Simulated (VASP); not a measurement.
# KF (R-3m) in VASP: further runs

Runs on KF. Level: PBE. Tasks: single point.

Program: VASP 6.6.1. These are calculated values, not measurements. Logs are shortened: lines on timing, memory, paths and dates and some standing lists are left out, and cuts for length are marked.

**1. The cell of the first run**

The structure is trigonal, space group R-3m (No. 166). The conventional cell has a = 3.916 Å, b = 3.916 Å, c = 8.853 Å, α = 90.00°, β = 90.00°, γ = 120.00°. Within 4.0 Å of K (site symmetry -3m) lie 6 F at 2.70 Å and 12 K at 3.72 to 3.92 Å. Within 4.0 Å of F (site symmetry -3m) lie 6 K at 2.70 Å and 12 F at 3.72 to 3.92 Å.

**2. Single point, PBE (19.60 Å³/atom)**

The input, INCAR:

```
PREC = Accurate
ENCUT = 520
EDIFF = 1E-6
ISMEAR = 0
SIGMA = 0.05
LREAL = False
LASPH = True
NELM = 100
ALGO = Normal
ISIF = 2
LWAVE = False
LCHARG = False
GGA = PE
NBANDS = 15
```

The input, KPOINTS:

```
Automatic mesh
0
Gamma
  8 8 8
```

The input, POSCAR:

```
KF
1.0
   -0.1421416577      2.6268516743      2.6268516743
    2.6268516743     -0.1421416577      2.6268516743
    2.6268516743      2.6268516743     -0.1421416577
K F
1 1
Direct
    0.0000000000      0.0000000000      0.0000000000
    0.5000000000      0.5000000000      0.5000000000
```

Potentials or basis: VASP PAW PBE potentials, release 64 (K_sv, F).

Command:

```bash
cat potpaw_PBE.64/K_sv/POTCAR potpaw_PBE.64/F/POTCAR > POTCAR
mpirun -np 1 vasp_std > vasp.out
```

OUTCAR:

```text
PREC = Accurate
   ENCUT = 520
   EDIFF = 1E-6
   ISMEAR = 0
   LREAL = False
   LASPH = True
   NELM = 100
   ISIF = 2
   GGA = PE

 ion  position               nearest neighbor table
   1  0.000  0.000  0.000-   2 2.70   2 2.70   2 2.70   2 2.70   2 2.70   2 2.70
   2  0.500  0.500  0.500-   1 2.70   1 2.70   1 2.70   1 2.70   1 2.70   1 2.70

  LATTYP: Found a trigonal (rhomboedric) cell.
 ALAT       =     3.7176476014
 COS(alpha) =     0.4452371389

  Lattice vectors:

 A1 = (  -0.1421416577,   2.6268516743,   2.6268516743)
 A2 = (   2.6268516743,  -0.1421416577,   2.6268516743)
 A3 = (   2.6268516743,   2.6268516743,  -0.1421416577)

Analysis of symmetry for initial positions (statically):
=====================================================================
 Subroutine PRICEL returns:
 Original cell was already a primitive cell.

 Routine SETGRP: Setting up the symmetry group for a
 trigonal (rhombohedral) supercell.

 Subroutine GETGRP returns: Found 12 space group operations
 (whereof 12 operations were pure point group operations)
 out of a pool of 12 trial point group operations.

The static configuration has the point symmetry D_3d.

Analysis of symmetry for dynamics (positions and initial velocities):
=====================================================================
 Subroutine PRICEL returns:
 Original cell was already a primitive cell.

 Routine SETGRP: Setting up the symmetry group for a
 trigonal (rhombohedral) supercell.

 Subroutine GETGRP returns: Found 12 space group operations
 (whereof 12 operations were pure point group operations)
 out of a pool of 12 trial point group operations.

The dynamic configuration has the point symmetry D_3d.

 Subroutine INISYM returns: Found 12 space group operations
 (whereof 12 operations are pure point group operations),
 and found     1 'primitive' translations

----------------------------------------------------------------------------------------

                                     Primitive cell

  volume of cell :      39.1920

  direct lattice vectors                    reciprocal lattice vectors
    -0.142141658  2.626851674  2.626851674    -0.175549741  0.185592334  0.185592334
     2.626851674 -0.142141658  2.626851674     0.185592334 -0.175549741  0.185592334
     2.626851674  2.626851674 -0.142141658     0.185592334  0.185592334 -0.175549741

  length of vectors
     3.717647601  3.717647601  3.717647601     0.315763742  0.315763742  0.315763742

  position of ions in fractional coordinates (direct lattice)
     0.000000000  0.000000000  0.000000000
     0.500000000  0.500000000  0.500000000

  ion indices of the primitive-cell ions
   primitive index   ion index
                 1           1
                 2           2

----------------------------------------------------------------------------------------

 KPOINTS: Automatic mesh

Automatic generation of k-mesh.
 Grid dimensions read from file:
 generate k-points for:    8    8    8

 Generating k-lattice:

  Cartesian coordinates                     Fractional coordinates (reciprocal lattice)
    -0.021943718  0.023199042  0.023199042     0.125000000 -0.000000000 -0.000000000
     0.023199042 -0.021943718  0.023199042    -0.000000000  0.125000000 -0.000000000
     0.023199042  0.023199042 -0.021943718    -0.000000000 -0.000000000  0.125000000

  Length of vectors
     0.039470468  0.039470468  0.039470468

  Shift w.r.t. Gamma in fractional coordinates (k-lattice)
     0.000000000  0.000000000  0.000000000

 Subroutine IBZKPT returns following result:
 ===========================================

 Found     65 irreducible k-points:

 Following reciprocal coordinates:
            Coordinates               Weight
  0.000000  0.000000  0.000000      1.000000
  0.125000  0.000000  0.000000      6.000000
  0.250000  0.000000  0.000000      6.000000
  0.375000 -0.000000 -0.000000      6.000000
  0.500000  0.000000  0.000000      3.000000
  0.125000  0.125000 -0.000000      6.000000
[... 16 lines left out ...]
  0.250000  0.125000  0.125000      6.000000
  0.375000  0.125000  0.125000      6.000000
 [... further k-points ...]
   k-points           NKPTS =     65   k-points in BZ     NKDIM =     65   number of bands    NBANDS=     15
   number of dos      NEDOS =    301   number of ions     NIONS =      2
   total plane-waves  NPLWV =  21952
   dimension x,y,z NGX =    28 NGY =   28 NGZ =   28
   dimension x,y,z NGXF=    56 NGYF=   56 NGZF=   56
   ions per type =               1   1
   NGX,Y,Z   is equivalent  to a cutoff of  12.52, 12.52, 12.52 a.u.
   NGXF,Y,Z  is equivalent  to a cutoff of  25.04, 25.04, 25.04 a.u.
 SYSTEM =  unknown system
   PREC   = accura    normal or accurate (medium, high low for compatibility)
   ISTART =      0    job   : 0-new  1-cont  2-samecut
   ICHARG =      2    charge: 1-file 2-atom 10-const
   ISPIN  =      1    spin polarized calculation?
   LNONCOLLINEAR =      F non collinear calculations
   LSORBIT =      F    spin-orbit coupling
   LASPH  =      T    aspherical Exc in radial PAW
   ENCUT  =  520.0 eV  38.22 Ry    6.18 a.u.   6.91  6.91  6.91*2*pi/ulx,y,z
   NELM   =    100;   NELMIN=  2; NELMDL= -5     # of ELM steps
   EDIFF  = 0.1E-05   stopping-criterion for ELM
   LREAL  =      F    real-space projection
   EDIFFG = 0.1E-04   stopping-criterion for IOM
   NSW    =      0    number of steps for IOM
   IBRION =     -1    ionic relax: 0-MD 1-quasi-New 2-CG
   NFREE  =      0    steps in history (QN), initial steepest desc. (CG)
   ISIF   =      2    stress and relaxation
   ISYM   =      2    0-nonsym 1-usesym 2-fastsym
   POTIM  = 0.5000    time-step for ionic-motion
   TEBEG  =    0.0;   TEEND  =   0.0 temperature during run
   PSTRESS=    0.0 pullay stress
   NELECT =      16.0000    total number of electrons
   NUPDOWN=      -1.0000    fix difference up-down
   EMIN   =  10.00;   EMAX   =-10.00  energy-range for DOS
   EFERMI =   0.00;   METHOD = LEGACY
   ISMEAR =     0;   SIGMA  =   0.05  broadening in eV -4-tet -1-fermi 0-gaus
   EFERMI_NEDOS =   21; number of points for ismear=-14 and -15
   IALGO  =     38    algorithm
   IMIX   =      4    mixing-type and parameters
     AMIX     =   0.40;   BMIX     =  1.00
     AMIX_MAG =   1.60;   BMIX_MAG =  1.00
  volume/ion in A,a.u.               =      19.60       132.24
  Fermi-wavevector in a.u.,A,eV,Ry     =   1.214458  2.294992 20.067331  1.474907
  Thomas-Fermi vector in A             =   2.349877
   LORBIT       =      0    0 simple, 1 ext, 2 COOP (PROOUT), +10 PAW based schemes
   GGA     = PE    functional components
   LHFCALC =     F    Hartree Fock is set to
   AEXX    =    0.0000 exact exchange contribution
   IVDW    =     0    specifies the selected vdW correction
   LEPSILON=     F    determine dielectric tensor
   LRPA    =     F    only Hartree local field effects (RPA)
 non-spin polarized calculation
 Gauss-broadening in eV      SIGMA  =   0.05
  energy-cutoff  :      520.00
  volume of cell :       39.19
 maximum number of plane-waves:      1090
   NGX = 13   NGY = 13   NGZ = 13

 number of electron      15.9999987 magnetization

 Free energy of the ion-electron system (eV)
  ---------------------------------------------------
  ext. energy  EPLUGINS =         0.00000000
  ---------------------------------------------------
  free energy    TOTEN  =        -8.28509232 eV

  energy without entropy =       -8.28509232  energy(sigma->0) =       -8.28509232

 E-fermi :  -2.5551     XC(G=0):  -8.2875

 val. band max:       -2.8087914983   @ k =   0.0000   0.0000   0.0000
 cond. band min:       3.1430118843   @ k =   0.0000   0.0000   0.0000
 fundamental gap:      5.9518033826
 Fermi energy:        -2.5551004574

 k-point     1 :       0.0000    0.0000    0.0000
  band No.  band energies     occupation
      1     -29.1125      2.00000
      2     -21.5033      2.00000
      3     -12.3850      2.00000
      4     -12.3850      2.00000
      5     -12.3629      2.00000
      6      -2.8793      2.00000
      7      -2.8793      2.00000
      8      -2.8088      2.00000
      9       3.1430      0.00000
     10       7.4357      0.00000
     11       7.4357      0.00000
     12       8.2842      0.00000
     13       9.4037      0.00000
     14       9.4037      0.00000
     15      13.8887      0.00000

 k-point     2 :       0.1250    0.0000    0.0000
  band No.  band energies     occupation
      1     -29.1011      2.00000
      2     -21.5144      2.00000
      3     -12.4181      2.00000
      4     -12.3861      2.00000
      5     -12.3723      2.00000
      6      -3.0059      2.00000
      7      -2.9285      2.00000
      8      -2.8574      2.00000
      9       3.5503      0.00000
     10       7.3078      0.00000
     11       7.6116      0.00000
     12       8.4133      0.00000
     13       9.5352      0.00000
     14       9.5457      0.00000
     15      14.5473      0.00000

 k-point     3 :       0.2500    0.0000    0.0000
  band No.  band energies     occupation
      1     -29.0736      2.00000
      2     -21.5411      2.00000
      3     -12.5076      2.00000
      4     -12.3886      2.00000
      5     -12.3843      2.00000
      6      -3.2883      2.00000
      7      -3.0453      2.00000
      8      -2.9579      2.00000
      9       4.5726      0.00000
     10       7.0734      0.00000
     11       8.0510      0.00000
     12       8.8457      0.00000
     13       9.9371      0.00000
     14       9.9970      0.00000
     15      15.2882      0.00000
[... 343 lines left out ...]
 k-point    23 :       0.2500    0.1250    0.1250
  band No.  band energies     occupation
      1     -29.0795      2.00000
      2     -21.5239      2.00000
      3     -12.4776      2.00000
      4     -12.4333      2.00000
      5     -12.3799      2.00000
      6      -3.1845      2.00000
      7      -3.0450      2.00000
      8      -2.8889      2.00000
      9       4.2434      0.00000
     10       7.1922      0.00000
     11       7.9112      0.00000
     12       8.5389      0.00000
     13       9.6503      0.00000
     14       9.7004      0.00000
     15      15.6800      0.00000

 k-point    24 :       0.3750    0.1250    0.1250
  band No.  band energies     occupation
      1     -29.0522      2.00000
      2     -21.5466      2.00000
      3     -12.5678      2.00000
      4     -12.4674      2.00000
      5     -12.3827      2.00000
      6      -3.4154      2.00000
      7      -3.1546      2.00000
      8      -2.9360      2.00000
      9       5.2860      0.00000
     10       6.8812      0.00000
     11       8.3855      0.00000
     12       9.0584      0.00000
     13      10.0074      0.00000
     14      10.4408      0.00000
     15      14.8642      0.00000

 [... further k-points ...]

------------------------ aborting loop because EDIFF is reached ----------------------------------------

  FORCE on cell =-STRESS in cart. coord.  units (eV):
  Direction    XX          YY          ZZ          XY          YZ          ZX
  --------------------------------------------------------------------------------------
  -------------------------------------------------------------------------------------
  Total        0.0978969      0.0978969      0.0978969      0.1461609      0.1461609      0.1461609
  in kB        4.0020460      4.0020460      4.0020460      5.9750895      5.9750895      5.9750895
  external PRESSURE =       4.0020460 kB  Pullay stress =       0.0000000 kB

 VOLUME and BASIS-vectors are now :
 -----------------------------------------------------------------------------
  energy-cutoff  :      520.00
  volume of cell :       39.19
      direct lattice vectors                 reciprocal lattice vectors
    -0.142141658  2.626851674  2.626851674    -0.175549741  0.185592334  0.185592334
     2.626851674 -0.142141658  2.626851674     0.185592334 -0.175549741  0.185592334
     2.626851674  2.626851674 -0.142141658     0.185592334  0.185592334 -0.175549741

 POSITION                                       TOTAL-FORCE (eV/Angst)
 -----------------------------------------------------------------------------------
      0.00000      0.00000      0.00000         0.000000     -0.000000      0.000000
      2.55578      2.55578      2.55578        -0.000000      0.000000     -0.000000
 -----------------------------------------------------------------------------------
    total drift:                                0.000000      0.000000      0.000000

  FREE ENERGIE OF THE ION-ELECTRON SYSTEM (eV)
  ---------------------------------------------------
  free  energy   TOTEN  =        -8.2850923212 eV

  energy  without entropy=       -8.2850923212  energy(sigma->0) =       -8.28509232
```

It took 23 s on 1 thread of Intel Xeon Platinum 8259CL at 2.50GHz (Skylake/Cascade Lake), shared host; peak memory 0.18 GiB.

What came out:

```yaml
Free_energy: -8.2851 eV
Pressure: 0.4 GPa
Band_gap_on_the_k_mesh: 5.95 eV
```

Stress tensor (GPa, compression positive):
```
0.40 0.60 0.60
0.60 0.40 0.60
0.60 0.60 0.40
```

**3. Single point, PBE (19.60 Å³/atom)**

The input, INCAR:

```
SYSTEM = KF
  PREC = Accurate
  ENCUT = 520
  EDIFF = 1E-6
  ISMEAR = 0
  SIGMA = 0.05
  LREAL = .FALSE.
  LASPH = .TRUE.
  NELM = 80
  ALGO = Normal
  ISIF = 2
  LWAVE = .FALSE.
  LCHARG = .FALSE.
  GGA = PE
  NBANDS = 15
```

The input, KPOINTS:

```
Automatic mesh
0
G
  8 8 8
  0 0 0
```

The input, POSCAR:

```
KF
1.0
    0.1461194587      2.7710199151      2.7710199151
    2.7710199151      0.1461194587      2.7710199151
    2.7710199151      2.7710199151      0.1461194587
K F
1 1
Direct
    0.0000000000      0.0000000000      0.0000000000
    0.5000000000      0.5000000000      0.5000000000
```

Potentials or basis: VASP PAW PBE potentials, release 64 (K_sv, F).

Command:

```bash
cat potpaw_PBE.64/K_sv/POTCAR potpaw_PBE.64/F/POTCAR > POTCAR
mpirun -np 1 vasp_std > vasp.out
```

Run time: 30 s. Hardware: 1 thread of Intel Xeon Platinum 8259CL at 2.50GHz (Skylake/Cascade Lake), shared host; peak memory 0.19 GiB.

Results (log left out):

| Property | Result |
| --- | --- |
| Free energy | -8.2820 eV |
| Pressure | 0.4 GPa |
| Band gap on the k mesh | 5.96 eV |

Stress tensor (GPa, compression positive):
```
 0.40 -0.84 -0.84
-0.84  0.40 -0.84
-0.84 -0.84  0.40
```

Levels at points of the mesh, in eV from the valence-band top:
| k point | band 4 | band 5 | band 6 | band 7 | band 8 | band 9 | band 10 | band 11 | band 12 | band 13 |
| --- | --- | --- | --- | --- | --- | --- | --- | --- | --- | --- |
| (0.00, 0.00, 0.00) | -9.55 | -9.55 | -0.09 | 0.00 | 0.00 | 5.96 | 10.07 | 10.76 | 10.76 | 12.23 |
| (0.50, 0.00, 0.00) | -9.61 | -9.58 | -0.80 | -0.45 | -0.32 | 8.94 | 10.43 | 11.59 | 12.26 | 13.87 |
| (0.50, 0.50, 0.00) | -9.76 | -9.73 | -0.27 | -0.13 | -0.06 | 8.11 | 10.06 | 11.56 | 13.33 | 13.89 |
| (0.50, 0.50, 0.50) | -9.57 | -9.57 | -0.81 | -0.26 | -0.26 | 8.66 | 10.15 | 11.77 | 11.77 | 14.01 |

A k mesh can miss the band edges. PBE gaps usually lie below the measured ones, often by a third to a half.
